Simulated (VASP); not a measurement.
Runs of VASP 6.6.1 on FeO. The structure is that of space group I4/mmm (No. 139), or close to it. The cells are those of the table. 

| level | potentials or basis | fixed moment (μB) | cell | k mesh | cutoff (eV) | second try | gap on the mesh (eV) | pressure (GPa) | moment (μB) |
| --- | --- | --- | --- | --- | --- | --- | --- | --- | --- |
| PBE | VASP PAW PBE potentials, release 64 (Fe_sv, O) | - | a = 3.078 Å, angles 117.3, 117.3, 94.8°, 2 atoms | 12 × 12 × 12 | 700 | - | none | -9.9 | 4.00 |
| LDA | VASP PAW LDA potentials, release 64 (Fe_sv, O) | - | a = 3.057 Å, angles 117.3, 117.3, 94.8°, 2 atoms | 12 × 12 × 12 | 700 | - | none | (a) | 3.98 |
| PBEsol | VASP PAW PBE potentials, release 64 (Fe_sv, O) | 1.5 | a = 3.078 Å, angles 117.3, 117.3, 94.8°, 2 atoms | 10 × 10 × 10 | 700 | - | - | (b) | 1.50 |
| PBE | VASP PAW PBE potentials, release 64 (Fe_sv, O) | 1.5 | a = 3.078 Å, angles 117.3, 117.3, 94.8°, 2 atoms | 10 × 10 × 10 | 700 | - | - | -27.2 | 1.50 |
| PBE | VASP PAW PBE potentials, release 64 (Fe, O) | 0.8 | a = 3.078 Å, angles 117.3, 117.3, 94.8°, 2 atoms | 10 × 10 × 10 | 800 | not_converged | - | -24.6 | 0.80 |

Alike in all rows: task single point; spin collinear, ferromagnetic start; smearing fermi-dirac 0.05 eV.

**Question.** Fill in the values left out.

**Answer.** (a) -21.2; (b) -35.4.

Caveats: a cell with one magnetic atom can't hold antiferromagnetic order, which such compounds often take; the cell stands under tension (at least some runs); the total moment is fixed, so each spin has its own Fermi level and the state may be an excited one (at least some runs); semilocal functionals often make such compounds metallic where correlation or magnetic order opens a gap, which also shifts bond lengths (at least some runs); the PAW data sets were made with another functional, which shifts forces and pressure a little (at least some runs); the stress differs along the axes, from -35 to -23 GPa (at least some runs).

A gap of «none» marks levels without a gap at the run's occupations.

The runs don't all hold the same shells in valence.

Wall times with 2 atoms in the input: PBEsol single point, 99 s on one MPI rank; LDA single point, 2.9 min on one MPI rank; PBE single point (3 runs), 2.4 to 4.8 min each on 1 to 4 MPI ranks. They ran on AMD EPYC 7R13 (Zen 3) or Intel Xeon Platinum 8488C (Sapphire Rapids). Launch command of the longest: `mpirun -np 1 vasp_std > vasp.out`. This isn't a like-for-like benchmark. The hosts were shared with other jobs, which can slow a run.
